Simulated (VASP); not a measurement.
**Ge: single point with PBEsol**

The system is Ge.

```xyz
1
Lattice="1.4015 -2.5540 0.0000 1.4015 2.5540 0.0000 0.0000 0.0000 2.5718" Properties=species:S:1:pos:R:3 pbc="T T T"
Ge    1.4015    0.0000    0.0000
```

This cell differs from its parent crystal: ratio of the length along z to the lengths across it x 0.96, volume and fractional coordinates fixed.

```
Program                : VASP 6.6.1
Task                   : single point
Functional             : PBEsol
Potentials or basis    : VASP PAW PBE potentials, release 64 (Ge_d)
Cutoff                 : 520 eV
k mesh                 : 28 × 28 × 26
Occupations            : gaussian, width 0.15 eV
Spin                   : no spin polarisation
Dipole correction      : no
Further INCAR settings : ALGO = Normal; EDIFF = 1e-06; NBANDS = 13
```

```yaml
Pressure: 0.0 GPa
Band_gap_on_the_k_mesh: zero (bands 7 and 8 overlap by 10.62 eV)
```

Stress tensor (GPa, compression positive):
```
-1.90  0.00  0.00
 0.00 -3.35  0.00
 0.00  0.00  5.32
```

Levels at points of the mesh, in eV from the Fermi level:
```
           k point  band 3  band 4  band 5  band 6  band 7  band 8  band 9  band 10  band 11  band 12
(0.00, 0.00, 0.00)  -24.61  -24.48  -24.46  -13.42    7.21    8.11    8.24    10.97    12.93    14.53
(0.50, 0.00, 0.00)  -24.52  -24.50  -24.49   -8.35   -5.75    3.31    7.37    12.03    17.76    17.99
(0.50, 0.50, 0.00)  -24.52  -24.51  -24.47   -8.96   -5.91    4.59    8.58    11.55    17.42    17.56
(0.00, 0.00, 0.50)  -24.58  -24.57  -24.48   -8.85   -6.12   10.71   11.75    16.10    16.89    17.58
(0.50, 0.00, 0.50)  -24.60  -24.50  -24.37   -3.30   -2.11   -2.07    3.48     6.83    12.28    13.28
(0.50, 0.50, 0.50)  -24.58  -24.50  -24.38   -4.00   -2.56   -2.19    3.21     8.12    13.59    14.43
```

Wall time 2.9 min on 1 thread of Intel(R) Xeon(R) 6975P-C (Granite Rapids), on a shared host, peak memory 0.7 GiB.

Caveat: the stress differs along the axes, from -3 to 5 GPa; the PAW data sets were made with another functional, which shifts forces and pressure a little.
